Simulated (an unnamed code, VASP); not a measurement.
# Two plane-wave programs on HfZrTe2Se2

```xyz
6
Lattice="3.8101 0.0000 0.0000 -1.9050 3.2996 0.0000 0.0000 0.0000 24.3967" Properties=species:S:1:pos:R:3 pbc="T T T"
Zr    0.0000    0.0000    6.0938
Se    0.0000    2.1997    7.6876
Se    1.9050    1.0999    4.5000
Hf    1.2700    5.4994   12.8622
Te    1.2700    3.2996   14.7167
Te    1.2700    3.2996   11.0076
```

Alike in both runs: task single point; functional PBE; dispersion D3(BJ); k mesh 9 × 9 × 1; occupations gaussian, width 0.05 eV; no spin polarisation.

```csv
,VASP,unnamed code
version,VASP 6.6.1,unnamed code
potentials or method,"VASP PAW PBE potentials, release 64 (Zr_sv, Se, Hf_pv, Te), cutoff 400 eV","scalar-relativistic, plane waves, PAW"
valence electrons in the cell,46,102
```

VASP gave:

* gap on the k mesh at the Fermi level (eV): 0.07
* least direct gap on the mesh (eV): 0.49
* rms of the force components (eV/Å): 0.095

Question: Which values does the unnamed code return?

Answer: gap on the k mesh at the Fermi level (eV): 0.07; least direct gap on the mesh (eV): 0.49; rms of the force components (eV/Å): 0.103.

Atom by atom the forces differ by 0.008 eV/Å (rms over components). VASP's potentials hold 46 valence electrons a cell and the unnamed code's 102, so a difference there can come from the potentials and not from the codes.

Spin-orbit coupling is off throughout.

How long it took:

- unnamed code: 66 s of wall time on 1 thread of an Intel Xeon Platinum 8488C (Sapphire Rapids), started by `dft run input.yaml --threads 1 --pin off --max-ram 3072MiB --backend cpu --events-out ev --progress --plain --runs-dir out`.

Each time is that of a single run on a shared host, so it is rough. A run may also have computed things that aren't shown. The unnamed code was a development build.
